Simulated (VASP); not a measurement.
# SnSe2 (R-3m) in VASP: further runs

Aim: see how the results for SnSe2 move with the level of theory and the settings. Levels: LDA, PBEsol. Tasks: single point.

Everything below comes from runs of VASP 6.6.1. Logs are shortened: lines on timing, memory, paths and dates and some standing lists are left out, and cuts for length are marked.

### Step 1. The cell of the first run

Symmetry: R-3m, No. 166, trigonal system. Conventional cell: a = 3.825 Å, b = 3.825 Å, c = 19.005 Å, α = 90.00°, β = 90.00°, γ = 120.00°. Sn (site symmetry -3m) has 6 Se at 2.71 Å within 3.6 Å. Within 3.6 Å of Se (site symmetry 3m) lie 3 Sn at 2.71 Å.

### Step 2. Single point, LDA

INCAR

```
PREC = Accurate
ENCUT = 500
EDIFF = 1E-6
ISMEAR = 0
SIGMA = 0.01
LREAL = F
LASPH = T
NELM = 120
ALGO = Normal
ISIF = 2
LWAVE = F
LCHARG = F
NBANDS = 20
GGA_COMPAT = F
```

KPOINTS

```
Automatic mesh
0
Gamma
  2 2 2
```

POSCAR

```
SnSe2
1.0
    1.9122916090      1.1040620752      6.3350940106
   -1.9122916090      1.1040620752      6.3350940106
    0.0000000000     -2.2081241505      6.3350940106
Sn Se
1 2
Direct
    0.0000000000      0.0000000000      0.0000000000
    0.2505568934      0.2505568934      0.2505568934
    0.7494431066      0.7494431066      0.7494431066
```

Potentials or basis: VASP PAW LDA potentials, release 64 (Sn_d, Se).

On the command line:

```sh
$ cat potpaw_LDA.64/Sn_d/POTCAR potpaw_LDA.64/Se/POTCAR > POTCAR
$ mpirun -np 1 vasp_std > vasp.out
```

OUTCAR:

```text
PREC = Accurate
   ENCUT = 500
   EDIFF = 1E-6
   ISMEAR = 0
   LREAL = F
   LASPH = T
   NELM = 120
   ISIF = 2

 ion  position               nearest neighbor table
   1  0.000  0.000  0.000-   3 2.71   3 2.71   2 2.71   2 2.71   3 2.71   2 2.71
   2  0.251  0.251  0.251-   1 2.71   1 2.71   1 2.71
   3  0.749  0.749  0.749-   1 2.71   1 2.71   1 2.71

  LATTYP: Found a trigonal (rhomboedric) cell.
 ALAT       =     6.7088917406
 COS(alpha) =     0.8375062480

  Lattice vectors:

 A1 = (   1.9122916090,   1.1040620752,   6.3350940106)
 A2 = (  -1.9122916090,   1.1040620752,   6.3350940106)
 A3 = (   0.0000000000,  -2.2081241505,   6.3350940106)

Analysis of symmetry for initial positions (statically):
=====================================================================
 Subroutine PRICEL returns:
 Original cell was already a primitive cell.

 Routine SETGRP: Setting up the symmetry group for a
 trigonal (rhombohedral) supercell.

 Subroutine GETGRP returns: Found 12 space group operations
 (whereof 12 operations were pure point group operations)
 out of a pool of 12 trial point group operations.

The static configuration has the point symmetry D_3d.

Analysis of symmetry for dynamics (positions and initial velocities):
=====================================================================
 Subroutine PRICEL returns:
 Original cell was already a primitive cell.

 Routine SETGRP: Setting up the symmetry group for a
 trigonal (rhombohedral) supercell.

 Subroutine GETGRP returns: Found 12 space group operations
 (whereof 12 operations were pure point group operations)
 out of a pool of 12 trial point group operations.

The dynamic configuration has the point symmetry D_3d.

 Subroutine INISYM returns: Found 12 space group operations
 (whereof 12 operations are pure point group operations),
 and found     1 'primitive' translations

----------------------------------------------------------------------------------------

                                     Primitive cell

  volume of cell :      80.2513

  direct lattice vectors                    reciprocal lattice vectors
     1.912291609  1.104062075  6.335094011     0.261466399  0.150957696  0.052616951
    -1.912291609  1.104062075  6.335094011    -0.261466399  0.150957696  0.052616951
     0.000000000 -2.208124151  6.335094011     0.000000000 -0.301915391  0.052616951

  length of vectors
     6.708891741  6.708891741  6.708891741     0.306466062  0.306466062  0.306466062

  position of ions in fractional coordinates (direct lattice)
     0.000000000  0.000000000  0.000000000
     0.250556893  0.250556893  0.250556893
     0.749443107  0.749443107  0.749443107

  ion indices of the primitive-cell ions
   primitive index   ion index
                 1           1
                 2           2
                 3           3

----------------------------------------------------------------------------------------

 KPOINTS: Automatic mesh

Automatic generation of k-mesh.
 Grid dimensions read from file:
 generate k-points for:    2    2    2

 Generating k-lattice:

  Cartesian coordinates                     Fractional coordinates (reciprocal lattice)
     0.130733199  0.075478848  0.026308476     0.500000000 -0.000000000  0.000000000
    -0.130733199  0.075478848  0.026308476    -0.000000000  0.500000000  0.000000000
     0.000000000 -0.150957696  0.026308476    -0.000000000 -0.000000000  0.500000000

  Length of vectors
     0.153233031  0.153233031  0.153233031

  Shift w.r.t. Gamma in fractional coordinates (k-lattice)
     0.000000000  0.000000000  0.000000000

 Subroutine IBZKPT returns following result:
 ===========================================

 Found      4 irreducible k-points:

 Following reciprocal coordinates:
            Coordinates               Weight
  0.000000  0.000000  0.000000      1.000000
  0.500000  0.000000  0.000000      3.000000
  0.500000  0.500000  0.000000      3.000000
  0.500000  0.500000  0.500000      1.000000
   k-points           NKPTS =      4   k-points in BZ     NKDIM =      4   number of bands    NBANDS=     20
   number of dos      NEDOS =    301   number of ions     NIONS =      3
   total plane-waves  NPLWV = 125000
   dimension x,y,z NGX =    50 NGY =   50 NGZ =   50
   dimension x,y,z NGXF=   100 NGYF=  100 NGZF=  100
   ions per type =               1   2
   NGX,Y,Z   is equivalent  to a cutoff of  12.39, 12.39, 12.39 a.u.
   NGXF,Y,Z  is equivalent  to a cutoff of  24.78, 24.78, 24.78 a.u.
 SYSTEM =  unknown system
   PREC   = accura    normal or accurate (medium, high low for compatibility)
   ISTART =      0    job   : 0-new  1-cont  2-samecut
   ICHARG =      2    charge: 1-file 2-atom 10-const
   ISPIN  =      1    spin polarized calculation?
   LNONCOLLINEAR =      F non collinear calculations
   LSORBIT =      F    spin-orbit coupling
   LASPH  =      T    aspherical Exc in radial PAW
   ENCUT  =  500.0 eV  36.75 Ry    6.06 a.u.  12.23 12.23 12.23*2*pi/ulx,y,z
   NELM   =    120;   NELMIN=  2; NELMDL= -5     # of ELM steps
   EDIFF  = 0.1E-05   stopping-criterion for ELM
   LREAL  =      F    real-space projection
   EDIFFG = 0.1E-04   stopping-criterion for IOM
   NSW    =      0    number of steps for IOM
   IBRION =     -1    ionic relax: 0-MD 1-quasi-New 2-CG
   NFREE  =      0    steps in history (QN), initial steepest desc. (CG)
   ISIF   =      2    stress and relaxation
   ISYM   =      2    0-nonsym 1-usesym 2-fastsym
   POTIM  = 0.5000    time-step for ionic-motion
   TEBEG  =    0.0;   TEEND  =   0.0 temperature during run
   PSTRESS=    0.0 pullay stress
   NELECT =      26.0000    total number of electrons
   NUPDOWN=      -1.0000    fix difference up-down
   EMIN   =  10.00;   EMAX   =-10.00  energy-range for DOS
   EFERMI =   0.00;   METHOD = LEGACY
   ISMEAR =     0;   SIGMA  =   0.01  broadening in eV -4-tet -1-fermi 0-gaus
   EFERMI_NEDOS =   21; number of points for ismear=-14 and -15
   IALGO  =     38    algorithm
   IMIX   =      4    mixing-type and parameters
     AMIX     =   0.40;   BMIX     =  1.00
     AMIX_MAG =   1.60;   BMIX_MAG =  1.00
  volume/ion in A,a.u.               =      26.75       180.52
  Fermi-wavevector in a.u.,A,eV,Ry     =   1.124386  2.124781 17.201072  1.264243
  Thomas-Fermi vector in A             =   2.261057
   LORBIT       =      0    0 simple, 1 ext, 2 COOP (PROOUT), +10 PAW based schemes
   GGA     = CA    functional components
   LHFCALC =     F    Hartree Fock is set to
   AEXX    =    0.0000 exact exchange contribution
   IVDW    =     0    specifies the selected vdW correction
   LEPSILON=     F    determine dielectric tensor
   LRPA    =     F    only Hartree local field effects (RPA)
 non-spin polarized calculation
 Gauss-broadening in eV      SIGMA  =   0.01
  energy-cutoff  :      500.00
  volume of cell :       80.25
 maximum number of plane-waves:      2036
 NGX is ok and might be reduce to    50
   NGX = 25   NGY = 25   NGZ = 25

 number of electron      26.0000004 magnetization

 Free energy of the ion-electron system (eV)
  ---------------------------------------------------
  ext. energy  EPLUGINS =         0.00000000
  ---------------------------------------------------
  free energy    TOTEN  =       -11.66482918 eV

  energy without entropy =      -11.66482918  energy(sigma->0) =      -11.66482918

 E-fermi :   3.8844     XC(G=0):  -9.5266

 val. band max:        3.7886013091   @ k =   0.5000   0.5000   0.5000
 cond. band min:       3.9831671422   @ k =   0.5000   0.5000   0.0000
 fundamental gap:      0.1945658331
 Fermi energy:         3.8844280517

 k-point     1 :       0.0000    0.0000    0.0000
  band No.  band energies     occupation
      1     -17.4963      2.00000
      2     -17.4831      2.00000
      3     -17.4831      2.00000
      4     -17.4471      2.00000
      5     -17.4471      2.00000
      6      -9.9039      2.00000
[... 12 lines left out ...]
     19      12.2767      0.00000
     20      12.2767      0.00000

 k-point     2 :       0.5000    0.0000    0.0000
  band No.  band energies     occupation
      1     -17.5433      2.00000
      2     -17.4857      2.00000
      3     -17.4798      2.00000
      4     -17.4429      2.00000
      5     -17.4020      2.00000
      6      -8.1797      2.00000
[... 12 lines left out ...]
     19      12.5475      0.00000
     20      13.5470      0.00000

 k-point     3 :       0.5000    0.5000    0.0000
  band No.  band energies     occupation
      1     -17.5433      2.00000
      2     -17.4857      2.00000
      3     -17.4797      2.00000
      4     -17.4429      2.00000
      5     -17.4020      2.00000
      6      -8.2532      2.00000
[... 12 lines left out ...]
     19      12.9085      0.00000
     20      15.7339      0.00000

 k-point     4 :       0.5000    0.5000    0.5000
  band No.  band energies     occupation
      1     -17.4962      2.00000
      2     -17.4831      2.00000
      3     -17.4831      2.00000
      4     -17.4472      2.00000
      5     -17.4472      2.00000
      6      -9.7548      2.00000
[... 12 lines left out ...]
     19      12.4965      0.00000
     20      12.5968      0.00000

------------------------ aborting loop because EDIFF is reached ----------------------------------------

  FORCE on cell =-STRESS in cart. coord.  units (eV):
  Direction    XX          YY          ZZ          XY          YZ          ZX
  --------------------------------------------------------------------------------------
  -------------------------------------------------------------------------------------
  Total        4.1746826      4.1746826     -1.7620106      0.0000000      0.0000000      0.0000000
  in kB       83.3454921     83.3454921    -35.1776791      0.0000000      0.0000000      0.0000000
  external PRESSURE =      43.8377684 kB  Pullay stress =       0.0000000 kB

 VOLUME and BASIS-vectors are now :
 -----------------------------------------------------------------------------
  energy-cutoff  :      500.00
  volume of cell :       80.25
      direct lattice vectors                 reciprocal lattice vectors
     1.912291609  1.104062075  6.335094011     0.261466399  0.150957696  0.052616951
    -1.912291609  1.104062075  6.335094011    -0.261466399  0.150957696  0.052616951
     0.000000000 -2.208124151  6.335094011     0.000000000 -0.301915391  0.052616951

 POSITION                                       TOTAL-FORCE (eV/Angst)
 -----------------------------------------------------------------------------------
      0.00000      0.00000      0.00000         0.000000     -0.000000      0.000000
      0.00000     -0.00000      4.76190         0.000000     -0.000000      0.415122
      0.00000     -0.00000     14.24338         0.000000      0.000000     -0.415122
 -----------------------------------------------------------------------------------
    total drift:                                0.000000      0.000000      0.000000

  FREE ENERGIE OF THE ION-ELECTRON SYSTEM (eV)
  ---------------------------------------------------
  free  energy   TOTEN  =       -11.6648291807 eV

  energy  without entropy=      -11.6648291807  energy(sigma->0) =      -11.66482918
```

It took 11 s on 1 thread of Intel Xeon 6975P-C (Granite Rapids), shared host; peak memory 0.25 GiB.

Results:

```yaml
Free_energy: -11.6648 eV
Pressure: 4.4 GPa
Largest_force: 0.415 eV/Å
Band_gap_on_the_k_mesh: 0.19 eV, indirect (least direct gap 0.31 eV)
```

Forces in eV/Å, atoms in the order of the input:
```
Sn   0.000  0.000  0.000
Se   0.000  0.000  0.415
Se   0.000  0.000 -0.415
```

Stress tensor (GPa, compression positive):
```
 8.33  0.00  0.00
 0.00  8.33  0.00
 0.00  0.00 -3.52
```

Levels at points of the mesh, in eV from the valence-band top:
```csv
k point,band 10,band 11,band 12,band 13,band 14,band 15,band 16,band 17
"(0.00, 0.00, 0.00)",-0.44,-0.13,-0.13,-0.13,0.83,2.83,4.36,4.36
"(0.50, 0.00, 0.00)",-2.59,-2.26,-1.38,-0.50,1.06,3.74,6.03,6.13
"(0.50, 0.50, 0.00)",-2.41,-2.16,-0.15,-0.12,0.19,3.55,4.92,5.30
"(0.50, 0.50, 0.50)",-0.57,-0.57,0.00,0.00,2.32,2.82,4.44,4.44
```

Caveat: the k points lie up to 0.96 Å⁻¹ apart; spin-orbit coupling is left out, which moves the levels of the heavy elements. A k mesh can miss the band edges.

### Step 3. Single point, PBEsol

INCAR

```
PREC = Accurate
ENCUT = 500
EDIFF = 1E-6
ISMEAR = 0
SIGMA = 0.01
LREAL = False
LASPH = True
NELM = 120
ALGO = Normal
ISIF = 2
LWAVE = False
LCHARG = False
GGA = PS
NBANDS = 20
GGA_COMPAT = False
```

KPOINTS

```
regular mesh
0
Gamma
  4 4 4
```

POSCAR is that of step 2.

Potentials or basis: VASP PAW PBE potentials, release 64 (Sn_d, Se).

On the command line:

```sh
$ cat potpaw_PBE.64/Sn_d/POTCAR potpaw_PBE.64/Se/POTCAR > POTCAR
$ mpirun -np 1 vasp_std > vasp.out
```

OUTCAR:

```text
PREC = Accurate
   ENCUT = 500
   EDIFF = 1E-6
   ISMEAR = 0
   LREAL = False
   LASPH = True
   NELM = 120
   ISIF = 2
   GGA = PS

 ion  position               nearest neighbor table
   1  0.000  0.000  0.000-   3 2.71   3 2.71   2 2.71   2 2.71   3 2.71   2 2.71
   2  0.251  0.251  0.251-   1 2.71   1 2.71   1 2.71
   3  0.749  0.749  0.749-   1 2.71   1 2.71   1 2.71

  LATTYP: Found a trigonal (rhomboedric) cell.
 ALAT       =     6.7088917406
 COS(alpha) =     0.8375062480

  Lattice vectors:

 A1 = (   1.9122916090,   1.1040620752,   6.3350940106)
 A2 = (  -1.9122916090,   1.1040620752,   6.3350940106)
 A3 = (   0.0000000000,  -2.2081241505,   6.3350940106)

Analysis of symmetry for initial positions (statically):
=====================================================================
 Subroutine PRICEL returns:
 Original cell was already a primitive cell.

 Routine SETGRP: Setting up the symmetry group for a
 trigonal (rhombohedral) supercell.

 Subroutine GETGRP returns: Found 12 space group operations
 (whereof 12 operations were pure point group operations)
 out of a pool of 12 trial point group operations.
[... 150 lines left out ...]
  free energy    TOTEN  =       -12.84279670 eV

  energy without entropy =      -12.84279670  energy(sigma->0) =      -12.84279670

 E-fermi :   3.6597     XC(G=0):  -9.4385

 val. band max:        3.5920264754   @ k =   0.5000   0.5000   0.2500
 cond. band min:       3.9168501016   @ k =   0.5000   0.5000   0.0000
 fundamental gap:      0.3248236262
 Fermi energy:         3.6596711933

 k-point     1 :       0.0000    0.0000    0.0000
  band No.  band energies     occupation
      1     -17.4802      2.00000
      2     -17.4802      2.00000
      3     -17.4510      2.00000
      4     -17.4353      2.00000
      5     -17.4353      2.00000
      6     -10.1012      2.00000
[... 288 lines left out ...]
     19      12.4435      0.00000
     20      12.4597      0.00000

------------------------ aborting loop because EDIFF is reached ----------------------------------------

  FORCE on cell =-STRESS in cart. coord.  units (eV):
  Direction    XX          YY          ZZ          XY          YZ          ZX
  --------------------------------------------------------------------------------------
  -------------------------------------------------------------------------------------
  Total        0.3981208      0.3981208      0.0651164      0.0000000     -0.0000000      0.0000000
  in kB        7.9482868      7.9482868      1.3000169      0.0000000     -0.0000000      0.0000000
  external PRESSURE =       5.7321968 kB  Pullay stress =       0.0000000 kB

 VOLUME and BASIS-vectors are now :
 -----------------------------------------------------------------------------
  energy-cutoff  :      500.00
  volume of cell :       80.25
      direct lattice vectors                 reciprocal lattice vectors
     1.912291609  1.104062075  6.335094011     0.261466399  0.150957696  0.052616951
    -1.912291609  1.104062075  6.335094011    -0.261466399  0.150957696  0.052616951
     0.000000000 -2.208124151  6.335094011     0.000000000 -0.301915391  0.052616951

 POSITION                                       TOTAL-FORCE (eV/Angst)
 -----------------------------------------------------------------------------------
      0.00000      0.00000      0.00000         0.000000     -0.000000      0.000000
      0.00000     -0.00000      4.76190        -0.000000      0.000000     -0.021984
      0.00000     -0.00000     14.24338        -0.000000     -0.000000      0.021984
 -----------------------------------------------------------------------------------
    total drift:                                0.000000      0.000000      0.000000

  FREE ENERGIE OF THE ION-ELECTRON SYSTEM (eV)
  ---------------------------------------------------
  free  energy   TOTEN  =       -12.8427966994 eV

  energy  without entropy=      -12.8427966994  energy(sigma->0) =      -12.84279670
```

Wall time 31 s (1 thread of Intel Xeon 6975P-C (Granite Rapids), shared host); peak memory 0.33 GiB.

Results:

```yaml
Free_energy: -12.8428 eV
Pressure: 0.6 GPa
Largest_force: 0.022 eV/Å
Band_gap_on_the_k_mesh: 0.32 eV, indirect (least direct gap 0.46 eV)
```

Forces on the atoms (eV/Å):
```
Sn   0.000  0.000  0.000
Se   0.000  0.000 -0.022
Se   0.000  0.000  0.022
```

Caveat: the k points lie up to 0.48 Å⁻¹ apart; the PAW data sets were made with another functional, which shifts forces and pressure a little; spin-orbit coupling is left out, which moves the levels of the heavy elements. A k mesh can miss the band edges.
